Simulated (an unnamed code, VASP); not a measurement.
# Two plane-wave programs on Hf4Br

```
Hf Br
1.0
     2.98672    1.72438    4.77398
    -2.98672    1.72438    4.77398
     0.00000   -3.44876    4.77398
Hf Br
4 1
Direct
  0.50000 0.50000 0.50000
  0.50000 0.50000 0.00000
  0.00000 0.50000 0.50000
  0.50000 0.00000 0.50000
  0.00000 0.00000 0.00000
```

Alike in both runs: functional PBE; k mesh 3 × 3 × 3; occupations gaussian, width 0.1 eV; no spin polarisation.

The unnamed code relaxed the structure, and its values are those at the end. VASP's run is a single point on that final structure, the one shown.

|  | VASP | unnamed code |
| --- | --- | --- |
| version | VASP 6.6.1 | unnamed code |
| potentials or method | VASP PAW PBE potentials, release 64 (Hf_pv, Br) | scalar-relativistic, plane waves, PAW |
| plane-wave cutoff (eV) | 520 | 420 |
| valence electrons in the cell | 47 | 111 |

|  | VASP | unnamed code | unnamed code less VASP |
| --- | --- | --- | --- |
| gap on the k mesh at the Fermi level (eV) | none | none | - |
| pressure (GPa) | -0.1 | 0.1 | +0.26 |

A gap of «none» marks a metal or a gap that the smearing closes. VASP's potentials hold 47 valence electrons a cell and the unnamed code's 111, so a difference there can come from the potentials and not from the codes.

The k mesh is coarse, so the values compare programs but aren't converged. Spin-orbit coupling is off throughout.

Run times:

|  | unnamed code | VASP |
| --- | --- | --- |
| wall time | 145 s | not given |
| run on | 1 thread | 1 core |
| processor | Intel Xeon at 2.5 GHz (Skylake/Cascade Lake) | Intel Xeon 8259CL |
| launch command | `dft run input.yaml --threads 1 --pin off --max-ram 2560MiB --backend cpu --events-out ev --progress --plain --runs-dir out` | `mpirun -np 1 vasp_std > vasp.out` |

Each run was timed once on a shared host, so it is rough. The unnamed code's time covers its whole relaxation, of 18 steps. The unnamed code was a development build. These times show the scale of the cost.
